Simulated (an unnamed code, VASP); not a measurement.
## HfH3Cl: VASP beside the unnamed code

```
Hf H Cl
1.0
     3.57901    0.03268   -0.02991
    -1.76059    3.12067    0.04026
    -0.09319    0.09545   11.82634
Hf H Cl
2 6 2
Direct
  0.36731 0.76631 0.14007
  0.77115 0.37308 0.85990
  0.11632 0.47552 0.99789
  0.41272 0.68905 0.83948
  0.07722 0.01735 0.85793
  0.47613 0.11427 0.00191
  0.68270 0.40731 0.16045
  0.01214 0.07287 0.14236
  0.32187 0.75052 0.33588
  0.76244 0.33370 0.66412
```

Change from the starting cell: cell x1, atoms moved at random (sigma 0.1 Å) and cell strained at random (1.5 %), then relaxed without symmetry.

Alike in both runs: functional PBE; k mesh 6 × 6 × 2; occupations gaussian, width 0.2 eV; no spin polarisation.

The unnamed code relaxed the structure, and its values are those at the end. VASP's run is a single point on that final structure, the one shown.

|  | VASP | unnamed code |
| --- | --- | --- |
| version | VASP 6.6.1 | unnamed code |
| potentials or method | VASP PAW PBE potentials, release 64 (Hf_pv, H, Cl) | scalar-relativistic, plane waves, PAW |
| plane-wave cutoff (eV) | 520 | 420 |
| valence electrons in the cell | 40 | 72 |

|  | VASP | unnamed code | unnamed code less VASP |
| --- | --- | --- | --- |
| gap on the k mesh at the Fermi level (eV) | 0.54 | 0.52 | -0.019 |
| least direct gap on the mesh (eV) | 0.65 | 0.63 | -0.019 |
| pressure (GPa) | -0.5 | 0.1 | +0.55 |
| rms of the force components (eV/Å) | 0.033 | 0.004 | -0.0283 |

VASP's potentials hold 40 valence electrons a cell and the unnamed code's 72, so a difference there can come from the potentials and not from the codes.

Neither program's run includes spin-orbit coupling.

Run times:

- unnamed code: 232 s of wall time on 1 thread of an Intel Xeon 6975P-C (Granite Rapids), started by `dft run input.yaml --threads 1 --pin off --max-ram 2560MiB --backend cpu --events-out ev --progress --plain --runs-dir out`.

Each time is that of a single run on a host shared with other jobs, which can slow it. The unnamed code's time covers its whole relaxation, of 18 steps. The unnamed code was a development build. These times show the scale of the cost.
